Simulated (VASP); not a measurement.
# HfC (Fm-3m) in VASP: a series of runs

Runs on HfC. Level: PBE+D3(BJ). Tasks: single point, relaxation of cell and atoms.

All numbers are computed with VASP 6.6.1; they aren't measurements. Logs are shortened: lines on timing, memory, paths and dates and some standing lists are left out, and cuts for length are marked.

## (1) The cell of the first run

The structure is cubic, space group Fm-3m (No. 225). Conventional cell: a = 4.620 Å, b = 4.620 Å, c = 4.620 Å, α = 90.00°, β = 90.00°, γ = 90.00°. Within 3.1 Å of Hf (site symmetry m-3m) lie 6 C at 2.31 Å. Within 3.1 Å of C (site symmetry m-3m) lie 6 Hf at 2.31 Å.

## (2) Single point, PBE+D3(BJ)

Input file INCAR:

```
SYSTEM = HfC
  PREC = Accurate
  ENCUT = 600
  EDIFF = 1E-6
  ISMEAR = 0
  SIGMA = 0.1
  LREAL = .FALSE.
  LASPH = .TRUE.
  NELM = 120
  ALGO = Normal
  ISIF = 2
  LWAVE = .FALSE.
  LCHARG = .FALSE.
  GGA = PE
  IVDW = 12
  NBANDS = 14
  GGA_COMPAT = .FALSE.
```

Input file KPOINTS:

```
Automatic mesh
0
G
  6 6 6
  0 0 0
```

Input file POSCAR:

```
HfC
1.0
    0.0000000000      2.3100000000      2.3100000000
    2.3100000000      0.0000000000      2.3100000000
    2.3100000000      2.3100000000      0.0000000000
Hf C
1 1
Direct
    0.0000000000      0.0000000000      0.0000000000
    0.5000000000      0.5000000000      0.5000000000
```

Potentials or basis: VASP PAW PBE potentials, release 64 (Hf_pv, C).

Launch:

```sh
$ cat potpaw_PBE.64/Hf_pv/POTCAR potpaw_PBE.64/C/POTCAR > POTCAR
$ mpirun -np 1 vasp_std > vasp.out
```

OUTCAR:

```text
SYSTEM = HfC
   PREC = Accurate
   ENCUT = 600
   EDIFF = 1E-6
   ISMEAR = 0
   LREAL = .FALSE.
   LASPH = .TRUE.
   NELM = 120
   ISIF = 2
   GGA = PE
   IVDW = 12
 IVDW          = 12

 ion  position               nearest neighbor table
   1  0.000  0.000  0.000-   2 2.31   2 2.31   2 2.31   2 2.31   2 2.31   2 2.31
   2  0.500  0.500  0.500-   1 2.31   1 2.31   1 2.31   1 2.31   1 2.31   1 2.31

  LATTYP: Found a face centered cubic cell.
 ALAT       =     4.6200000000

  Lattice vectors:

 A1 = (   0.0000000000,   2.3100000000,   2.3100000000)
 A2 = (   2.3100000000,   0.0000000000,   2.3100000000)
 A3 = (   2.3100000000,   2.3100000000,   0.0000000000)

Analysis of symmetry for initial positions (statically):
=====================================================================
 Subroutine PRICEL returns:
 Original cell was already a primitive cell.

 Routine SETGRP: Setting up the symmetry group for a
 face centered cubic supercell.

 Subroutine GETGRP returns: Found 48 space group operations
 (whereof 48 operations were pure point group operations)
 out of a pool of 48 trial point group operations.

The static configuration has the point symmetry O_h .

Analysis of symmetry for dynamics (positions and initial velocities):
=====================================================================
 Subroutine PRICEL returns:
 Original cell was already a primitive cell.

 Routine SETGRP: Setting up the symmetry group for a
 face centered cubic supercell.

 Subroutine GETGRP returns: Found 48 space group operations
 (whereof 48 operations were pure point group operations)
 out of a pool of 48 trial point group operations.

The dynamic configuration has the point symmetry O_h .

 Subroutine INISYM returns: Found 48 space group operations
 (whereof 48 operations are pure point group operations),
 and found     1 'primitive' translations

----------------------------------------------------------------------------------------

                                     Primitive cell

  volume of cell :      24.6528

  direct lattice vectors                    reciprocal lattice vectors
     0.000000000  2.310000000  2.310000000    -0.216450216  0.216450216  0.216450216
     2.310000000  0.000000000  2.310000000     0.216450216 -0.216450216  0.216450216
     2.310000000  2.310000000  0.000000000     0.216450216  0.216450216 -0.216450216

  length of vectors
     3.266833329  3.266833329  3.266833329     0.374902772  0.374902772  0.374902772

  position of ions in fractional coordinates (direct lattice)
     0.000000000  0.000000000  0.000000000
     0.500000000  0.500000000  0.500000000

  ion indices of the primitive-cell ions
   primitive index   ion index
                 1           1
                 2           2

----------------------------------------------------------------------------------------

 KPOINTS: Automatic mesh

Automatic generation of k-mesh.
 Grid dimensions read from file:
 generate k-points for:    6    6    6

 Generating k-lattice:

  Cartesian coordinates                     Fractional coordinates (reciprocal lattice)
    -0.036075036  0.036075036  0.036075036     0.166666667  0.000000000  0.000000000
     0.036075036 -0.036075036  0.036075036     0.000000000  0.166666667  0.000000000
     0.036075036  0.036075036 -0.036075036     0.000000000  0.000000000  0.166666667

  Length of vectors
     0.062483795  0.062483795  0.062483795

  Shift w.r.t. Gamma in fractional coordinates (k-lattice)
     0.000000000  0.000000000  0.000000000

 Subroutine IBZKPT returns following result:
 ===========================================

 Found     16 irreducible k-points:

 Following reciprocal coordinates:
            Coordinates               Weight
  0.000000  0.000000  0.000000      1.000000
  0.166667  0.000000  0.000000      8.000000
  0.333333  0.000000  0.000000      8.000000
  0.500000  0.000000  0.000000      4.000000
  0.166667  0.166667  0.000000      6.000000
  0.333333  0.166667  0.000000     24.000000
[... 8 lines left out ...]
 -0.333333  0.333333  0.166667     24.000000
 -0.333333  0.500000  0.166667     12.000000
   k-points           NKPTS =     16   k-points in BZ     NKDIM =     16   number of bands    NBANDS=     14
   number of dos      NEDOS =    301   number of ions     NIONS =      2
   total plane-waves  NPLWV =  21952
   dimension x,y,z NGX =    28 NGY =   28 NGZ =   28
   dimension x,y,z NGXF=    56 NGYF=   56 NGZF=   56
   ions per type =               1   1
   NGX,Y,Z   is equivalent  to a cutoff of  14.25, 14.25, 14.25 a.u.
   NGXF,Y,Z  is equivalent  to a cutoff of  28.50, 28.50, 28.50 a.u.
 SYSTEM =  HfC
   PREC   = accura    normal or accurate (medium, high low for compatibility)
   ISTART =      0    job   : 0-new  1-cont  2-samecut
   ICHARG =      2    charge: 1-file 2-atom 10-const
   ISPIN  =      1    spin polarized calculation?
   LNONCOLLINEAR =      F non collinear calculations
   LSORBIT =      F    spin-orbit coupling
   LASPH  =      T    aspherical Exc in radial PAW
   ENCUT  =  600.0 eV  44.10 Ry    6.64 a.u.   6.52  6.52  6.52*2*pi/ulx,y,z
   NELM   =    120;   NELMIN=  2; NELMDL= -5     # of ELM steps
   EDIFF  = 0.1E-05   stopping-criterion for ELM
   LREAL  =      F    real-space projection
[... 7 lines left out ...]
   TEBEG  =    0.0;   TEEND  =   0.0 temperature during run
   PSTRESS=    0.0 pullay stress
   NELECT =      14.0000    total number of electrons
   NUPDOWN=      -1.0000    fix difference up-down
   EMIN   =  10.00;   EMAX   =-10.00  energy-range for DOS
   EFERMI =   0.00;   METHOD = LEGACY
   ISMEAR =     0;   SIGMA  =   0.10  broadening in eV -4-tet -1-fermi 0-gaus
   EFERMI_NEDOS =   21; number of points for ismear=-14 and -15
   IALGO  =     38    algorithm
   IMIX   =      4    mixing-type and parameters
     AMIX     =   0.40;   BMIX     =  1.00
     AMIX_MAG =   1.60;   BMIX_MAG =  1.00
  volume/ion in A,a.u.               =      12.33        83.18
  Fermi-wavevector in a.u.,A,eV,Ry     =   1.355696  2.561893 25.006293  1.837911
  Thomas-Fermi vector in A             =   2.482761
   LORBIT       =      0    0 simple, 1 ext, 2 COOP (PROOUT), +10 PAW based schemes
   GGA     = PE    functional components
   LHFCALC =     F    Hartree Fock is set to
   AEXX    =    0.0000 exact exchange contribution
   IVDW    =    12    specifies the selected vdW correction
   LEPSILON=     F    determine dielectric tensor
   LRPA    =     F    only Hartree local field effects (RPA)
 non-spin polarized calculation
 Gauss-broadening in eV      SIGMA  =   0.10
  energy-cutoff  :      600.00
  volume of cell :       24.65
 maximum number of plane-waves:       869
 NGX is ok and might be reduce to    28
   NGX = 13   NGY = 13   NGZ = 13

 number of electron      14.0000000 magnetization

 Free energy of the ion-electron system (eV)
  ---------------------------------------------------
  ext. energy  EPLUGINS =         0.00000000
  ---------------------------------------------------
  free energy    TOTEN  =       -21.02854220 eV

  energy without entropy =      -21.02635023  energy(sigma->0) =      -21.02744622

 E-fermi :   5.9670     XC(G=0): -12.3800

 val. band max:        5.8679438765   @ k =   0.1667   0.1667   0.0000
 cond. band min:       6.0359827986   @ k =   0.5000   0.5000   0.0000
 fundamental gap:      0.1680389220
 Fermi energy:         5.9670055894

 k-point     1 :       0.0000    0.0000    0.0000
  band No.  band energies     occupation
      1     -23.3765      2.00000
      2     -23.3765      2.00000
      3     -23.3765      2.00000
      4      -6.2979      2.00000
      5       7.1247      0.00000
      6       7.1247      0.00000
      7       7.1247      0.00000
      8       7.4993      0.00000
      9       7.4993      0.00000
     10       7.4993      0.00000
     11       9.5545      0.00000
     12       9.5545      0.00000
     13      13.1699      0.00000
     14      17.1604      0.00000

 k-point     2 :       0.1667    0.0000    0.0000
  band No.  band energies     occupation
      1     -23.5684      2.00000
      2     -23.3949      2.00000
      3     -23.3949      2.00000
      4      -5.6052      2.00000
      5       4.5367      2.00000
      6       5.2506      2.00000
      7       5.2506      2.00000
      8       8.3797      0.00000
      9       8.3797      0.00000
     10       8.6681      0.00000
     11      11.9993      0.00000
     12      11.9993      0.00000
     13      14.4696      0.00000
     14      18.9596      0.00000

 k-point     3 :       0.3333    0.0000    0.0000
  band No.  band energies     occupation
      1     -23.9309      2.00000
      2     -23.4314      2.00000
      3     -23.4314      2.00000
      4      -3.8959      2.00000
      5       1.6527      2.00000
      6       3.6270      2.00000
      7       3.6270      2.00000
      8       9.8584      0.00000
      9      10.1861      0.00000
     10      10.1861      0.00000
     11      15.2822      0.00000
     12      15.5526      0.00000
     13      15.5526      0.00000
     14      19.9378      0.00000

 k-point     4 :       0.5000    0.0000    0.0000
  band No.  band energies     occupation
      1     -24.1027      2.00000
      2     -23.4495      2.00000
      3     -23.4495      2.00000
      4      -2.4357      2.00000
      5      -0.1197      2.00000
      6       3.0608      2.00000
      7       3.0608      2.00000
      8      11.5313      0.00000
      9      11.5313      0.00000
     10      12.0126      0.00000
     11      12.7536      0.00000
     12      17.7549      0.00000
     13      17.7549      0.00000
     14      19.5764      0.00000

 k-point     5 :       0.1667    0.1667    0.0000
  band No.  band energies     occupation
      1     -23.5540      2.00000
      2     -23.4391      2.00000
      3     -23.4391      2.00000
      4      -5.4440      2.00000
      5       3.6550      2.00000
      6       5.8679      1.83877
      7       5.8679      1.83877
      8       6.3922      0.00000
      9       9.9747      0.00000
     10      10.0512      0.00000
     11      10.0512      0.00000
[... 140 lines left out ...]
 k-point    14 :       0.5000    0.3333    0.1667
  band No.  band energies     occupation
      1     -23.9036      2.00000
      2     -23.6536      2.00000
      3     -23.5179      2.00000
      4      -3.6699      2.00000
      5       1.8273      2.00000
      6       3.7198      2.00000
      7       3.9392      2.00000
      8       8.2534      0.00000
      9      11.8703      0.00000
     10      12.2613      0.00000
     11      12.7428      0.00000
     12      15.7075      0.00000
     13      18.2938      0.00000
     14      18.9706      0.00000

 k-point    15 :      -0.3333    0.3333    0.1667
  band No.  band energies     occupation
      1     -23.9241      2.00000
      2     -23.7311      2.00000
      3     -23.5596      2.00000
      4      -3.3520      2.00000
      5       1.8048      2.00000
      6       3.3746      2.00000
      7       3.7587      2.00000
      8       9.8830      0.00000
      9       9.9301      0.00000
     10      12.6117      0.00000
     11      14.7394      0.00000
     12      15.0179      0.00000
     13      18.5168      0.00000
     14      19.5810      0.00000

 k-point    16 :      -0.3333    0.5000    0.1667
  band No.  band energies     occupation
      1     -23.9178      2.00000
      2     -23.7240      2.00000
      3     -23.6356      2.00000
      4      -3.8343      2.00000
      5       3.4069      2.00000
      6       3.5605      2.00000
      7       3.7000      2.00000
      8       8.1432      0.00000
      9      11.4651      0.00000
     10      13.0041      0.00000
     11      13.0356      0.00000
     12      14.8178      0.00000
     13      17.9591      0.00000
     14      19.4755      0.00000

------------------------ aborting loop because EDIFF is reached ----------------------------------------

 Edisp (eV)   -0.73093

 E8    (eV) :    -0.3482

  FORCE on cell =-STRESS in cart. coord.  units (eV):
  Direction    XX          YY          ZZ          XY          YZ          ZX
  --------------------------------------------------------------------------------------
  -------------------------------------------------------------------------------------
  Total      -0.10175    -0.10175    -0.10175    -0.00000    -0.00000    -0.00000
  in kB      -6.61269    -6.61269    -6.61269    -0.00000    -0.00000    -0.00000
  external pressure =       -6.61 kB  Pullay stress =        0.00 kB

 VOLUME and BASIS-vectors are now :
 -----------------------------------------------------------------------------
  energy-cutoff  :      600.00
  volume of cell :       24.65
      direct lattice vectors                 reciprocal lattice vectors
     0.000000000  2.310000000  2.310000000    -0.216450216  0.216450216  0.216450216
     2.310000000  0.000000000  2.310000000     0.216450216 -0.216450216  0.216450216
     2.310000000  2.310000000  0.000000000     0.216450216  0.216450216 -0.216450216

 POSITION                                       TOTAL-FORCE (eV/Angst)
 -----------------------------------------------------------------------------------
      0.00000      0.00000      0.00000        -0.000000     -0.000000      0.000000
      2.31000      2.31000      2.31000         0.000000      0.000000     -0.000000
 -----------------------------------------------------------------------------------
    total drift:                                0.000000      0.000000      0.000000

  FREE ENERGIE OF THE ION-ELECTRON SYSTEM (eV)
  ---------------------------------------------------
  free  energy   TOTEN  =       -21.7594688346 eV

  energy  without entropy=      -21.7572768706  energy(sigma->0) =      -21.75837285
```

Run time: 5.1 s. Hardware: 1 thread of Intel Xeon 8481C, shared host; peak memory 0.16 GiB.

Results:

```yaml
Free_energy: -21.7595 eV
Pressure: -0.7 GPa
Band_gap_on_the_k_mesh: zero (bands 7 and 8 overlap by 1.36 eV)
Dispersion_energy_per_atom: -0.365 eV
```

Caveat: the k points lie up to 0.39 Å⁻¹ apart, too coarse for converged energies and pressures of a metal; spin-orbit coupling is left out, which moves the levels of the heavy elements.

(Continued in part 2 of 2.)

The gap in the log of VASP goes by the Fermi energy; the results here count the filled bands.